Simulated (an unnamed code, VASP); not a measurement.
Two plane-wave programs on Cu6H

Contents of INCAR:

```
PREC     = Accurate       # precision mode
ENCUT    = 520            # plane-wave cutoff, eV
EDIFF    = 1E-7           # SCF threshold, eV
ISMEAR   = 0              # smearing method
SIGMA    = 0.1            # smearing width, eV
LREAL    = F              # projectors in reciprocal space
LASPH    = T              # aspherical terms in the spheres
NELM     = 100            # most SCF steps
ALGO     = Normal         # electronic algorithm
ISIF     = 2              # what is computed and relaxed
LWAVE    = F              # write WAVECAR
LCHARG   = F              # write CHGCAR
LDIPOL   = T            
IDIPOL   = 3            
DIPOL    = 0.5 0.5 0.303
GGA      = PE             # functional
NBANDS   = 80             # bands
```

KPOINTS

```
Automatic mesh
0
Gamma
  5 5 1
```

Contents of POSCAR:

```
Cu6H
1.0
    5.1332392722      0.0000000000      0.0000000000
    0.0000000000      5.1332392722      0.0000000000
    0.0000000000      0.0000000000     21.5289058579
Cu H
12 2
Direct
    0.2500000000      0.2500000000      0.1857967157
    0.2500000000      0.7500000000      0.1857967157
    0.7500000000      0.2500000000      0.1857967157
    0.7500000000      0.7500000000      0.1857967157
    0.0000000000      0.0000000000      0.2677566944
    0.0000000000      0.5000000000      0.2677566944
    0.5000000000      0.0000000000      0.2677566944
    0.5000000000      0.5000000000      0.2677566944
    0.2500000000      0.2500000000      0.3497114952
    0.2500000000      0.7500000000      0.3497114952
    0.7500000000      0.2500000000      0.3497114952
    0.7500000000      0.7500000000      0.3497114952
    0.1866871516      1.0000000000      0.5169285393
    0.3133128484      1.0000000000      0.5169285393
```

Input for the unnamed code:

```yaml
crystal:
  lattice:
    - [5.1332392722, 0.0, 0.0]
    - [0.0, 5.1332392722, 0.0]
    - [0.0, 0.0, 21.5289058579]
  atoms:
    - { symbol: Cu, position: [0.25, 0.25, 0.1857967157] }
    - { symbol: Cu, position: [0.25, 0.75, 0.1857967157] }
    - { symbol: Cu, position: [0.75, 0.25, 0.1857967157] }
    - { symbol: Cu, position: [0.75, 0.75, 0.1857967157] }
    - { symbol: Cu, position: [0.0, 0.0, 0.2677566944] }
    - { symbol: Cu, position: [0.0, 0.5, 0.2677566944] }
    - { symbol: Cu, position: [0.5, 0.0, 0.2677566944] }
    - { symbol: Cu, position: [0.5, 0.5, 0.2677566944] }
    - { symbol: Cu, position: [0.25, 0.25, 0.3497114952] }
    - { symbol: Cu, position: [0.25, 0.75, 0.3497114952] }
    - { symbol: Cu, position: [0.75, 0.25, 0.3497114952] }
    - { symbol: Cu, position: [0.75, 0.75, 0.3497114952] }
    - { symbol: H, position: [0.1866871516, 1.0, 0.5169285393] }
    - { symbol: H, position: [0.3133128484, 1.0, 0.5169285393] }
basis:
  ecutwfc: 420
kpoints:
  mp_grid: { grid: [5, 5, 1] }
hamiltonian:
  xc: pbe
scf:
  occupations: { method: gaussian, width: 0.1 }
output:
  forces: true
  eigenvalues: true
efield:
  axis: 3
  dipole_correction: true
  ramp_width: 0.04
```

Alike in both runs: task single point; functional PBE; k mesh 5 × 5 × 1; occupations gaussian, width 0.1 eV; no spin polarisation.

```csv
,VASP,unnamed code
version,VASP 6.6.1,unnamed code
potentials or method,"VASP PAW PBE potentials, release 64 (Cu, H)","scalar-relativistic, plane waves, PAW"
plane-wave cutoff (eV),520,420
valence electrons in the cell,134,230
```

VASP gave:

- gap on the k mesh at the Fermi level (eV): none
- rms of the force components (eV/Å): 1.066

**Question.** Which values does the unnamed code return?

**Answer.** gap on the k mesh at the Fermi level (eV): none; rms of the force components (eV/Å): 1.059.

Atom by atom the forces differ by 0.014 eV/Å (rms over components). A gap of «none» marks a metal or a gap that the smearing closes. VASP's potentials hold 134 valence electrons a cell and the unnamed code's 230, so a difference there can come from the potentials and not from the codes.

Run times:

|  | unnamed code | VASP |
| --- | --- | --- |
| wall time | 19 s | not given |
| run on | 4 threads | 1 core |
| processor | Arm Neoverse V2 | Intel Xeon Platinum 8488C (Sapphire Rapids) |
| launch command | `dft run input.yaml --threads 4 --pin off --max-ram 12288MiB --backend cpu --events-out ev --progress --plain --runs-dir out` | `mpirun -np 1 vasp_std > vasp.out` |

Each time is that of a single run on a shared host, so it is rough. A run may also have computed things that aren't shown. The unnamed code was a development build. These times show the scale of the cost.
